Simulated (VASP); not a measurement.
A run of VASP 6.6.1 is set up as follows.

The input POSCAR:

```
Re
1.0
    2.5803325610      0.0000000000      0.0000000000
    0.0000000000      2.5803325610      0.0000000000
    0.0000000000      0.0000000000      2.5803325610
Re
1
Direct
    0.0000000000      0.0000000000      0.0000000000
```

INCAR.step1

```
  ALGO = Normal
  EDIFF = 1E-5
  ENCUT = 580
  GGA = PE
  GGA_COMPAT = False
  ISMEAR = -1
  LASPH = True
  LCHARG = False
  LREAL = False
  LWAVE = True
  NBANDS = 10
  NELM = 120
  PREC = Accurate
  SIGMA = 0.08
```

INCAR.step2

```
  ALGO = Normal
  EDIFF = 1E-8
  ENCUT = 580
  GGA_COMPAT = False
  ISIF = 2
  ISMEAR = -1
  ISTART = 1
  LASPH = True
  LCHARG = False
  LEFG = True
  LMIXTAU = True
  LREAL = False
  LWAVE = False
  METAGGA = R2SCAN
  NBANDS = 10
  NELM = 120
  PREC = Accurate
  SIGMA = 0.08
```

The input KPOINTS:

```
k-points
0
Gamma
  12 12 12
```

Potentials or basis: VASP PAW PBE potentials, release 64 (Re).

The run is started by

```console
$ cat potpaw_PBE.64/Re/POTCAR > POTCAR
$ cp INCAR.step1 INCAR
$ mpirun -np 1 vasp_std > vasp.out
$ cp INCAR.step2 INCAR
$ mpirun -np 1 vasp_std > vasp.out
```

(1) What does it give for the band gap on the k mesh?

(2) What does it give for the pressure?

Results:

(1) zero (an odd number of electrons rules out a gap without spin polarisation).

(2) -5.7 GPa.

Caveat: the cell stands under tension; the PAW data sets were made with another functional, which shifts forces and pressure a little; spin-orbit coupling is left out, which moves the levels of the heavy elements.

Run time: the VASP run behind this needed 93 s of wall time on one MPI rank of AMD EPYC (Zen 3). The host was shared, so the time is rough.
